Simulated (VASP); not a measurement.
# Sn in VASP: single point with PBE

Aim: the single point of Sn with PBE.

Everything below comes from runs of VASP 6.6.1. Logs are shortened: lines on timing, memory, paths and dates and some standing lists are left out, and cuts for length are marked.

**1. The cell of the first run**

The cell holds a sublattice, 1 atom: a = 5.128 Å, b = 5.128 Å, c = 5.128 Å, α = 89.90°, β = 89.90°, γ = 89.90°.

**2. Single point, PBE**

The input, INCAR:

```
ALGO     = Normal         # electronic algorithm
EDIFF    = 1E-6           # SCF threshold, eV
ENCUT    = 400            # plane-wave cutoff, eV
GGA      = PE             # functional
GGA_COMPAT= False        
ISIF     = 2              # what is computed and relaxed
ISMEAR   = 0              # smearing method
LASPH    = True           # aspherical terms in the spheres
LCHARG   = False          # write CHGCAR
LREAL    = False          # projectors in reciprocal space
LWAVE    = False          # write WAVECAR
NBANDS   = 13             # bands
NELM     = 120            # most SCF steps
PREC     = Accurate       # precision mode
SIGMA    = 0.1            # smearing width, eV
```

The input, KPOINTS:

```
k-points
0
Gamma
  9 9 9
```

The input, POSCAR:

```
Sn
1.0
    3.6231980381      2.0918543627      2.9658171285
   -3.6231980381      2.0918543627      2.9658171285
    0.0000000000     -4.1837087253      2.9658171285
Sn
1
Direct
    0.9990200000      0.9990200000      0.9990200000
```

Potentials or basis: VASP PAW PBE potentials, release 64 (Sn_d).

Command:

```console
$ cat potpaw_PBE.64/Sn_d/POTCAR > POTCAR
$ mpirun -np 1 vasp_std > vasp.out
```

OUTCAR:

```text
EDIFF = 1E-6
   ENCUT = 400
   GGA = PE
   ISIF = 2
   ISMEAR = 0
   LASPH = True
   LREAL = False
   NELM = 120
   PREC = Accurate

 ion  position               nearest neighbor table
   1  0.999  0.999  0.999-

  LATTYP: Found a trigonal (rhomboedric) cell.
 ALAT       =     5.1283028321
 COS(alpha) =     0.0016867966

  Lattice vectors:

 A1 = (   3.6231980381,   2.0918543627,   2.9658171285)
 A2 = (  -3.6231980381,   2.0918543627,   2.9658171285)
 A3 = (   0.0000000000,  -4.1837087253,   2.9658171285)

Analysis of symmetry for initial positions (statically):
=====================================================================
 Subroutine PRICEL returns:
 Original cell was already a primitive cell.

 Routine SETGRP: Setting up the symmetry group for a
 trigonal (rhombohedral) supercell.

 Subroutine GETGRP returns: Found 12 space group operations
 (whereof  6 operations were pure point group operations)
 out of a pool of 12 trial point group operations.

The static configuration has the point symmetry C_3v.
 The point group associated with its full space group is D_3d.

Analysis of symmetry for dynamics (positions and initial velocities):
=====================================================================
 Subroutine PRICEL returns:
 Original cell was already a primitive cell.

 Routine SETGRP: Setting up the symmetry group for a
 trigonal (rhombohedral) supercell.

 Subroutine GETGRP returns: Found 12 space group operations
 (whereof  6 operations were pure point group operations)
 out of a pool of 12 trial point group operations.

The dynamic configuration has the point symmetry C_3v.
 The point group associated with its full space group is D_3d.

 Subroutine INISYM returns: Found 12 space group operations
 (whereof  6 operations are pure point group operations),
 and found     1 'primitive' translations

----------------------------------------------------------------------------------------

                                     Primitive cell

  volume of cell :     134.8712

  direct lattice vectors                    reciprocal lattice vectors
     3.623198038  2.091854363  2.965817128     0.137999633  0.079674125  0.112391735
    -3.623198038  2.091854363  2.965817128    -0.137999633  0.079674125  0.112391735
     0.000000000 -4.183708725  2.965817128     0.000000000 -0.159348251  0.112391735

  length of vectors
     5.128302832  5.128302832  5.128302832     0.194996839  0.194996839  0.194996839

  position of ions in fractional coordinates (direct lattice)
     0.999020000  0.999020000  0.999020000

  ion indices of the primitive-cell ions
   primitive index   ion index
                 1           1

----------------------------------------------------------------------------------------

 KPOINTS: k-points

Automatic generation of k-mesh.
 Grid dimensions read from file:
 generate k-points for:    9    9    9

 Generating k-lattice:

  Cartesian coordinates                     Fractional coordinates (reciprocal lattice)
     0.015333293  0.008852681  0.012487971     0.111111111 -0.000000000  0.000000000
    -0.015333293  0.008852681  0.012487971    -0.000000000  0.111111111  0.000000000
     0.000000000 -0.017705361  0.012487971     0.000000000  0.000000000  0.111111111

  Length of vectors
     0.021666315  0.021666315  0.021666315

  Shift w.r.t. Gamma in fractional coordinates (k-lattice)
     0.000000000  0.000000000  0.000000000

 Subroutine IBZKPT returns following result:
 ===========================================

 Found     85 irreducible k-points:

 Following reciprocal coordinates:
            Coordinates               Weight
  0.000000  0.000000  0.000000      1.000000
  0.111111  0.000000 -0.000000      6.000000
  0.222222  0.000000 -0.000000      6.000000
  0.333333  0.000000  0.000000      6.000000
  0.444444  0.000000 -0.000000      6.000000
  0.111111  0.111111 -0.000000      6.000000
[... 16 lines left out ...]
 -0.333333  0.333333  0.000000      6.000000
  0.444444  0.444444 -0.000000      6.000000
 [... further k-points ...]
   k-points           NKPTS =     85   k-points in BZ     NKDIM =     85   number of bands    NBANDS=     13
   number of dos      NEDOS =    301   number of ions     NIONS =      1
   total plane-waves  NPLWV =  46656
   dimension x,y,z NGX =    36 NGY =   36 NGZ =   36
   dimension x,y,z NGXF=    72 NGYF=   72 NGZF=   72
   ions per type =               1
   NGX,Y,Z   is equivalent  to a cutoff of  11.67, 11.67, 11.67 a.u.
   NGXF,Y,Z  is equivalent  to a cutoff of  23.34, 23.34, 23.34 a.u.
 SYSTEM =  unknown system
   PREC   = accura    normal or accurate (medium, high low for compatibility)
   ISTART =      0    job   : 0-new  1-cont  2-samecut
   ICHARG =      2    charge: 1-file 2-atom 10-const
   ISPIN  =      1    spin polarized calculation?
   LNONCOLLINEAR =      F non collinear calculations
   LSORBIT =      F    spin-orbit coupling
   LASPH  =      T    aspherical Exc in radial PAW
   ENCUT  =  400.0 eV  29.40 Ry    5.42 a.u.   8.36  8.36  8.36*2*pi/ulx,y,z
   NELM   =    120;   NELMIN=  2; NELMDL= -5     # of ELM steps
   EDIFF  = 0.1E-05   stopping-criterion for ELM
   LREAL  =      F    real-space projection
   EDIFFG = 0.1E-04   stopping-criterion for IOM
   NSW    =      0    number of steps for IOM
   IBRION =     -1    ionic relax: 0-MD 1-quasi-New 2-CG
   NFREE  =      0    steps in history (QN), initial steepest desc. (CG)
   ISIF   =      2    stress and relaxation
   ISYM   =      2    0-nonsym 1-usesym 2-fastsym
   POTIM  = 0.5000    time-step for ionic-motion
   TEBEG  =    0.0;   TEEND  =   0.0 temperature during run
   PSTRESS=    0.0 pullay stress
   NELECT =      14.0000    total number of electrons
   NUPDOWN=      -1.0000    fix difference up-down
   EMIN   =  10.00;   EMAX   =-10.00  energy-range for DOS
   EFERMI =   0.00;   METHOD = LEGACY
   ISMEAR =     0;   SIGMA  =   0.10  broadening in eV -4-tet -1-fermi 0-gaus
   EFERMI_NEDOS =   21; number of points for ismear=-14 and -15
   IALGO  =     38    algorithm
   IMIX   =      4    mixing-type and parameters
     AMIX     =   0.40;   BMIX     =  1.00
     AMIX_MAG =   1.60;   BMIX_MAG =  1.00
  volume/ion in A,a.u.               =     134.87       910.16
  Fermi-wavevector in a.u.,A,eV,Ry     =   0.769386  1.453929  8.054041  0.591955
  Thomas-Fermi vector in A             =   1.870364
   LORBIT       =      0    0 simple, 1 ext, 2 COOP (PROOUT), +10 PAW based schemes
   GGA     = PE    functional components
   LHFCALC =     F    Hartree Fock is set to
   AEXX    =    0.0000 exact exchange contribution
   IVDW    =     0    specifies the selected vdW correction
   LEPSILON=     F    determine dielectric tensor
   LRPA    =     F    only Hartree local field effects (RPA)
 non-spin polarized calculation
 Gauss-broadening in eV      SIGMA  =   0.10
  energy-cutoff  :      400.00
  volume of cell :      134.87
 maximum number of plane-waves:      2481
 NGX is ok and might be reduce to    36
   NGX = 17   NGY = 17   NGZ = 17

 number of electron      14.0000015 magnetization

 Free energy of the ion-electron system (eV)
  ---------------------------------------------------
  ext. energy  EPLUGINS =         0.00000000
  ---------------------------------------------------
  free energy    TOTEN  =        -1.04588924 eV

  energy without entropy =       -1.02321579  energy(sigma->0) =       -1.03455252

 E-fermi :  -1.5352     XC(G=0):  -4.5196

 val. band max:       -1.5364067730   @ k =  -0.4444   0.4444   0.4444
 cond. band min:      -1.5256726140   @ k =  -0.4444   0.4444   0.4444
 fundamental gap:      0.0107341590
 Fermi energy:        -1.5352069300

 k-point     1 :       0.0000    0.0000    0.0000
  band No.  band energies     occupation
      1     -23.6332      2.00000
      2     -23.6332      2.00000
      3     -23.6324      2.00000
      4     -23.6323      2.00000
      5     -23.6323      2.00000
      6      -8.3631      2.00000
      7      -0.6773      0.00000
      8      -0.6773      0.00000
      9      -0.6742      0.00000
     10       1.4815      0.00000
     11       3.6471      0.00000
     12       3.6471      0.00000
     13       7.5553      0.00000

 k-point     2 :       0.1111    0.0000   -0.0000
  band No.  band energies     occupation
      1     -23.6332      2.00000
      2     -23.6332      2.00000
      3     -23.6324      2.00000
      4     -23.6323      2.00000
      5     -23.6322      2.00000
      6      -8.3482      2.00000
      7      -0.9246      0.00000
      8      -0.6588      0.00000
      9      -0.6567      0.00000
     10       1.6863      0.00000
     11       3.6998      0.00000
     12       3.8726      0.00000
     13       7.0040      0.00000

 k-point     3 :       0.2222    0.0000   -0.0000
  band No.  band energies     occupation
      1     -23.6333      2.00000
      2     -23.6332      2.00000
      3     -23.6325      2.00000
      4     -23.6323      2.00000
      5     -23.6319      2.00000
      6      -8.3094      2.00000
      7      -1.4043      0.06408
      8      -0.6104      0.00000
      9      -0.6083      0.00000
     10       2.0725      0.00000
     11       3.8495      0.00000
     12       4.3654      0.00000
     13       6.3019      0.00000
[... 305 lines left out ...]
 k-point    23 :      -0.3333    0.3333    0.0000
  band No.  band energies     occupation
      1     -23.6334      2.00000
      2     -23.6332      2.00000
      3     -23.6326      2.00000
      4     -23.6319      2.00000
      5     -23.6312      2.00000
      6      -8.1688      2.00000
      7      -1.6601      1.92265
      8      -1.5752      1.42858
      9      -0.4366      0.00000
     10       2.8911      0.00000
     11       3.6438      0.00000
     12       5.4549      0.00000
     13       5.6229      0.00000

 k-point    24 :       0.4444    0.4444   -0.0000
  band No.  band energies     occupation
      1     -23.6335      2.00000
      2     -23.6333      2.00000
      3     -23.6327      2.00000
      4     -23.6318      2.00000
      5     -23.6309      2.00000
      6      -8.1106      2.00000
      7      -1.7798      1.99946
      8      -1.7647      1.99883
      9      -0.3658      0.00000
     10       2.3764      0.00000
     11       4.0745      0.00000
     12       5.5944      0.00000
     13       5.6206      0.00000

 [... further k-points ...]
[... 5 lines left out ...]
  --------------------------------------------------------------------------------------
  -------------------------------------------------------------------------------------
  Total       -1.4809356     -1.4809356     -1.4851093      0.0000000     -0.0000000      0.0000000
  in kB      -17.5925029    -17.5925029    -17.6420835      0.0000000     -0.0000000      0.0000000
  external PRESSURE =     -17.6090297 kB  Pullay stress =       0.0000000 kB

 VOLUME and BASIS-vectors are now :
 -----------------------------------------------------------------------------
  energy-cutoff  :      400.00
  volume of cell :      134.87
      direct lattice vectors                 reciprocal lattice vectors
     3.623198038  2.091854363  2.965817128     0.137999633  0.079674125  0.112391735
    -3.623198038  2.091854363  2.965817128    -0.137999633  0.079674125  0.112391735
     0.000000000 -4.183708725  2.965817128     0.000000000 -0.159348251  0.112391735

 POSITION                                       TOTAL-FORCE (eV/Angst)
 -----------------------------------------------------------------------------------
      0.00000      0.00000      8.88873         0.000000      0.000000      0.000000
 -----------------------------------------------------------------------------------
    total drift:                                0.000000      0.000002      0.000062

  FREE ENERGIE OF THE ION-ELECTRON SYSTEM (eV)
  ---------------------------------------------------
  free  energy   TOTEN  =        -1.0458892423 eV

  energy  without entropy=       -1.0232157949  energy(sigma->0) =       -1.03455252
```

It took 29 s on 1 thread of Intel Xeon Platinum 8488C (Sapphire Rapids), shared host; peak memory 0.25 GiB.

What came out:

```
Free energy            : -1.0459 eV
Pressure               : -1.8 GPa
Band gap on the k mesh : zero (band 7 reaches -0.68 eV, above the bottom of band 8 at -1.77 eV)
```

Levels at points of the mesh, in eV from the Fermi level:
```csv
k point,band 3,band 4,band 5,band 6,band 7,band 8,band 9,band 10,band 11,band 12
"(0.00, 0.00, 0.00)",-22.10,-22.10,-22.10,-6.83,0.86,0.86,0.86,3.02,5.18,5.18
```

Caveat: spin-orbit coupling is left out, which moves the levels of the heavy elements.
